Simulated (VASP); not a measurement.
# Sn5H (P6/mmm) in VASP: single point with PBE

Aim: the single point of Sn5H with PBE.

Everything below comes from runs of VASP 6.6.1. Logs are shortened: lines on timing, memory, paths and dates and some standing lists are left out, and cuts for length are marked.

## (1) The cell of the first run

The structure is hexagonal, space group P6/mmm (No. 191). The conventional cell has a = 6.374 Å, b = 6.374 Å, c = 5.184 Å, α = 90.00°, β = 90.00°, γ = 120.00°. Sn (site symmetry -6m2) has 9 Sn at 3.18 to 3.68 Å and 3 H at 3.68 Å within 4.2 Å. Sn (site symmetry mmm) has 8 Sn at 3.18 to 3.19 Å and 4 H at 4.11 Å within 4.2 Å. Within 4.8 Å of H (site symmetry 6/mmm) lie 18 Sn at 3.68 to 4.11 Å.

The cell was generated, and may not be a known phase.

## (2) Single point, PBE

INCAR

```
ALGO = Normal ; EDIFF = 1E-6
ENCUT = 500 ; GGA = PE
GGA_COMPAT = False ; ISIF = 2
ISMEAR = 0 ; LASPH = True
LCHARG = True ; LELF = True
LREAL = False ; LVHAR = True
LWAVE = False ; NBANDS = 44
NELM = 120 ; PREC = Accurate
SIGMA = 0.2
```

KPOINTS

```
k-points
0
Gamma
  3 3 4
```

POSCAR

```
Sn5H
1.0
    6.3738269097      0.0000000029      0.0000000000
   -3.1869134574      5.5198960217      0.0000000000
    0.0000000000      0.0000000000      5.1844992520
Sn H
5 1
Direct
    0.3333333333      0.6666666667      0.0000000000
    0.6666666667      0.3333333333      0.0000000000
    0.5000000000      0.0000000000      0.5000000000
    0.5000000000      0.5000000000      0.5000000000
    0.0000000000      0.5000000000      0.5000000000
    0.0000000000      0.0000000000      0.0000000000
```

Potentials or basis: VASP PAW PBE potentials, release 64 (Sn_d, H).

Started as:

```sh
cat potpaw_PBE.64/Sn_d/POTCAR potpaw_PBE.64/H/POTCAR > POTCAR
mpirun -np 1 vasp_std > vasp.out
```

OUTCAR:

```text
EDIFF = 1E-6
   ENCUT = 500
   GGA = PE
   ISIF = 2
   ISMEAR = 0
   LASPH = True
   LREAL = False
   NELM = 120
   PREC = Accurate

 ion  position               nearest neighbor table
   1  0.333  0.667  0.000-   5 3.18   5 3.18   3 3.18   3 3.18   4 3.18   4 3.18   2 3.68   2 3.68
                             2 3.68
   2  0.667  0.333  0.000-   5 3.18   5 3.18   3 3.18   3 3.18   4 3.18   4 3.18   1 3.68   1 3.68
                             1 3.68
   3  0.500  0.000  0.500-   1 3.18   2 3.18   1 3.18   2 3.18   5 3.19   5 3.19   4 3.19   4 3.19

   4  0.500  0.500  0.500-   1 3.18   2 3.18   1 3.18   2 3.18   5 3.19   5 3.19   3 3.19   3 3.19

   5  0.000  0.500  0.500-   1 3.18   2 3.18   1 3.18   2 3.18   4 3.19   4 3.19   3 3.19   3 3.19

   6  0.000  0.000  0.000-

  LATTYP: Found a hexagonal cell.
 ALAT       =     6.3738269097
 C/A-ratio  =     0.8134044626

  Lattice vectors:

 A1 = (   6.3738269097,   0.0000000029,   0.0000000000)
 A2 = (  -3.1869134574,   5.5198960217,   0.0000000000)
 A3 = (   0.0000000000,   0.0000000000,   5.1844992520)

Analysis of symmetry for initial positions (statically):
=====================================================================
 Subroutine PRICEL returns:
 Original cell was already a primitive cell.

 Routine SETGRP: Setting up the symmetry group for a
 hexagonal supercell.

 Subroutine GETGRP returns: Found 24 space group operations
 (whereof 24 operations were pure point group operations)
 out of a pool of 24 trial point group operations.

The static configuration has the point symmetry D_6h.

Analysis of symmetry for dynamics (positions and initial velocities):
=====================================================================
 Subroutine PRICEL returns:
 Original cell was already a primitive cell.

 Routine SETGRP: Setting up the symmetry group for a
 hexagonal supercell.

 Subroutine GETGRP returns: Found 24 space group operations
 (whereof 24 operations were pure point group operations)
 out of a pool of 24 trial point group operations.

The dynamic configuration has the point symmetry D_6h.

 Subroutine INISYM returns: Found 24 space group operations
 (whereof 24 operations are pure point group operations),
 and found     1 'primitive' translations

----------------------------------------------------------------------------------------

                                     Primitive cell

  volume of cell :     182.4055

  direct lattice vectors                    reciprocal lattice vectors
     6.373826910  0.000000003  0.000000000     0.156891615  0.090581416  0.000000000
    -3.186913457  5.519896022  0.000000000    -0.000000000  0.181162833  0.000000000
     0.000000000  0.000000000  5.184499252     0.000000000  0.000000000  0.192882659

  length of vectors
     6.373826910  6.373826910  5.184499252     0.181162833  0.181162833  0.192882659

  position of ions in fractional coordinates (direct lattice)
     0.333333333  0.666666667  0.000000000
     0.666666667  0.333333333  0.000000000
     0.500000000  1.000000000  0.500000000
     0.500000000  0.500000000  0.500000000
     0.000000000  0.500000000  0.500000000
     0.000000000  0.000000000  0.000000000

  ion indices of the primitive-cell ions
   primitive index   ion index
                 1           1
                 2           2
                 3           3
                 4           4
                 5           5
                 6           6

----------------------------------------------------------------------------------------

 KPOINTS: k-points

Automatic generation of k-mesh.
 Grid dimensions read from file:
 generate k-points for:    3    3    4

 Generating k-lattice:

  Cartesian coordinates                     Fractional coordinates (reciprocal lattice)
     0.052297205  0.030193805  0.000000000     0.333333333  0.000000000  0.000000000
    -0.000000000  0.060387611  0.000000000    -0.000000000  0.333333333  0.000000000
     0.000000000  0.000000000  0.048220665     0.000000000  0.000000000  0.250000000

  Length of vectors
     0.060387611  0.060387611  0.048220665

  Shift w.r.t. Gamma in fractional coordinates (k-lattice)
     0.000000000  0.000000000  0.000000000

 Subroutine IBZKPT returns following result:
 ===========================================

 Found      9 irreducible k-points:

 Following reciprocal coordinates:
            Coordinates               Weight
  0.000000  0.000000  0.000000      1.000000
  0.333333  0.000000  0.000000      6.000000
  0.333333  0.333333  0.000000      2.000000
  0.000000  0.000000  0.250000      2.000000
  0.333333  0.000000  0.250000     12.000000
  0.333333  0.333333  0.250000      4.000000
  0.000000  0.000000  0.500000      1.000000
  0.333333  0.000000  0.500000      6.000000
  0.333333  0.333333  0.500000      2.000000
   k-points           NKPTS =      9   k-points in BZ     NKDIM =      9   number of bands    NBANDS=     44
   number of dos      NEDOS =    301   number of ions     NIONS =      6
   total plane-waves  NPLWV =  92160
   dimension x,y,z NGX =    48 NGY =   48 NGZ =   40
   dimension x,y,z NGXF=    96 NGYF=   96 NGZF=   80
   ions per type =               5   1
   NGX,Y,Z   is equivalent  to a cutoff of  12.52, 12.52, 12.83 a.u.
   NGXF,Y,Z  is equivalent  to a cutoff of  25.04, 25.04, 25.65 a.u.
 SYSTEM =  unknown system
   PREC   = accura    normal or accurate (medium, high low for compatibility)
   ISTART =      0    job   : 0-new  1-cont  2-samecut
   ICHARG =      2    charge: 1-file 2-atom 10-const
   ISPIN  =      1    spin polarized calculation?
   LNONCOLLINEAR =      F non collinear calculations
   LSORBIT =      F    spin-orbit coupling
   LASPH  =      T    aspherical Exc in radial PAW
   ENCUT  =  500.0 eV  36.75 Ry    6.06 a.u.  11.62 11.62  9.45*2*pi/ulx,y,z
   NELM   =    120;   NELMIN=  2; NELMDL= -5     # of ELM steps
   EDIFF  = 0.1E-05   stopping-criterion for ELM
   LREAL  =      F    real-space projection
   EDIFFG = 0.1E-04   stopping-criterion for IOM
   NSW    =      0    number of steps for IOM
   IBRION =     -1    ionic relax: 0-MD 1-quasi-New 2-CG
   NFREE  =      0    steps in history (QN), initial steepest desc. (CG)
   ISIF   =      2    stress and relaxation
   ISYM   =      2    0-nonsym 1-usesym 2-fastsym
   POTIM  = 0.5000    time-step for ionic-motion
   TEBEG  =    0.0;   TEEND  =   0.0 temperature during run
   PSTRESS=    0.0 pullay stress
   NELECT =      71.0000    total number of electrons
   NUPDOWN=      -1.0000    fix difference up-down
   EMIN   =  10.00;   EMAX   =-10.00  energy-range for DOS
   EFERMI =   0.00;   METHOD = LEGACY
   ISMEAR =     0;   SIGMA  =   0.20  broadening in eV -4-tet -1-fermi 0-gaus
   EFERMI_NEDOS =   21; number of points for ismear=-14 and -15
   IALGO  =     38    algorithm
   IMIX   =      4    mixing-type and parameters
     AMIX     =   0.40;   BMIX     =  1.00
     AMIX_MAG =   1.60;   BMIX_MAG =  1.00
  volume/ion in A,a.u.               =      30.40       205.16
  Fermi-wavevector in a.u.,A,eV,Ry     =   1.195313  2.258814 19.439637  1.428773
  Thomas-Fermi vector in A             =   2.331281
   LORBIT       =      0    0 simple, 1 ext, 2 COOP (PROOUT), +10 PAW based schemes
   GGA     = PE    functional components
   LHFCALC =     F    Hartree Fock is set to
   AEXX    =    0.0000 exact exchange contribution
   IVDW    =     0    specifies the selected vdW correction
   LEPSILON=     F    determine dielectric tensor
   LRPA    =     F    only Hartree local field effects (RPA)
 non-spin polarized calculation
 Gauss-broadening in eV      SIGMA  =   0.20
  energy-cutoff  :      500.00
  volume of cell :      182.41
 maximum number of plane-waves:      4651
 NGX is ok and might be reduce to    48
   NGX = 23   NGY = 23   NGZ = 19

 number of electron      70.9999979 magnetization

 Free energy of the ion-electron system (eV)
  ---------------------------------------------------
  ext. energy  EPLUGINS =         0.00000000
  ---------------------------------------------------
  free energy    TOTEN  =       -19.42603463 eV

  energy without entropy =      -19.37097372  energy(sigma->0) =      -19.39850418

 E-fermi :   4.6136     XC(G=0):  -8.8831

 val. band max:        4.5122544558   @ k =   0.3333   0.3333   0.5000
 cond. band min:       4.6596034739   @ k =   0.3333   0.0000   0.0000
 fundamental gap:      0.1473490181
 Fermi energy:         4.6136029569

 k-point     1 :       0.0000    0.0000    0.0000
  band No.  band energies     occupation
      1     -16.8734      2.00000
      2     -16.8711      2.00000
      3     -16.8711      2.00000
      4     -16.8456      2.00000
      5     -16.8456      2.00000
      6     -16.8081      2.00000
[... 36 lines left out ...]
     43       9.5863      0.00000
     44      10.2709      0.00000

 k-point     2 :       0.3333    0.0000    0.0000
  band No.  band energies     occupation
      1     -16.8651      2.00000
      2     -16.8614      2.00000
      3     -16.8506      2.00000
      4     -16.8464      2.00000
      5     -16.8402      2.00000
      6     -16.8339      2.00000
[... 36 lines left out ...]
     43       8.9391      0.00000
     44       9.0618      0.00000

 k-point     3 :       0.3333    0.3333    0.0000
  band No.  band energies     occupation
      1     -16.8591      2.00000
      2     -16.8503      2.00000
      3     -16.8503      2.00000
      4     -16.8500      2.00000
      5     -16.8324      2.00000
      6     -16.8324      2.00000
[... 36 lines left out ...]
     43       8.0599      0.00000
     44       9.4694      0.00000

 k-point     4 :       0.0000    0.0000    0.2500
  band No.  band energies     occupation
      1     -16.8579      2.00000
      2     -16.8479      2.00000
      3     -16.8460      2.00000
      4     -16.8460      2.00000
      5     -16.8390      2.00000
      6     -16.8390      2.00000
[... 177 lines left out ...]
     43      10.5077      0.00000
     44      11.0702      0.00000

 k-point     8 :       0.3333    0.0000    0.5000
  band No.  band energies     occupation
      1     -16.8834      2.00000
      2     -16.8588      2.00000
      3     -16.8490      2.00000
      4     -16.8359      2.00000
      5     -16.8317      2.00000
      6     -16.8202      2.00000
[... 36 lines left out ...]
     43       9.4226      0.00000
     44       9.7662      0.00000

 k-point     9 :       0.3333    0.3333    0.5000
  band No.  band energies     occupation
      1     -16.8603      2.00000
      2     -16.8603      2.00000
      3     -16.8587      2.00000
      4     -16.8403      2.00000
      5     -16.8327      2.00000
      6     -16.8327      2.00000
[... 36 lines left out ...]
     43       8.9462      0.00000
     44       9.0697      0.00000

------------------------ aborting loop because EDIFF is reached ----------------------------------------

  FORCE on cell =-STRESS in cart. coord.  units (eV):
  Direction    XX          YY          ZZ          XY          YZ          ZX
  --------------------------------------------------------------------------------------
  -------------------------------------------------------------------------------------
  Total       -0.5335077     -0.5335077     -0.0723516      0.0000000     -0.0000000      0.0000000
  in kB       -4.6861187     -4.6861187     -0.6355079      0.0000000     -0.0000000      0.0000000
  external PRESSURE =      -3.3359151 kB  Pullay stress =       0.0000000 kB

 VOLUME and BASIS-vectors are now :
 -----------------------------------------------------------------------------
  energy-cutoff  :      500.00
  volume of cell :      182.41
      direct lattice vectors                 reciprocal lattice vectors
     6.373826910  0.000000003  0.000000000     0.156891615  0.090581416  0.000000000
    -3.186913457  5.519896022  0.000000000    -0.000000000  0.181162833  0.000000000
     0.000000000  0.000000000  5.184499252     0.000000000  0.000000000  0.192882659

 POSITION                                       TOTAL-FORCE (eV/Angst)
 -----------------------------------------------------------------------------------
     -0.00000      3.67993      0.00000         0.000000     -0.000000     -0.000000
      3.18691      1.83997      0.00000        -0.000000      0.000000      0.000000
      3.18691      0.00000      2.59225         0.000000     -0.000000      0.000000
      1.59346      2.75995      2.59225         0.000000     -0.000000      0.000000
     -1.59346      2.75995      2.59225         0.000000     -0.000000      0.000000
      0.00000      0.00000      0.00000         0.000000     -0.000000      0.000000
 -----------------------------------------------------------------------------------
    total drift:                               -0.000000      0.000000     -0.000000

  FREE ENERGIE OF THE ION-ELECTRON SYSTEM (eV)
  ---------------------------------------------------
  free  energy   TOTEN  =       -19.4260346292 eV

  energy  without entropy=      -19.3709737227  energy(sigma->0) =      -19.39850418
```

It took 74 s on 1 thread of Intel Xeon (Emerald Rapids), shared host; peak memory 0.3 GiB.

What came out:

* Free energy: -19.4260 eV
* Pressure: -0.3 GPa
* Band gap on the k mesh: zero (an odd number of electrons rules out a gap without spin polarisation)

Stress tensor (GPa, compression positive):
```
-0.47  0.00  0.00
 0.00 -0.47  0.00
 0.00  0.00 -0.06
```

Caveat: the k points lie up to 0.38 Å⁻¹ apart, too coarse for converged energies and pressures of a metal; spin-orbit coupling is left out, which moves the levels of the heavy elements.

The gap in the log of VASP goes by the Fermi energy; the results here count the filled bands.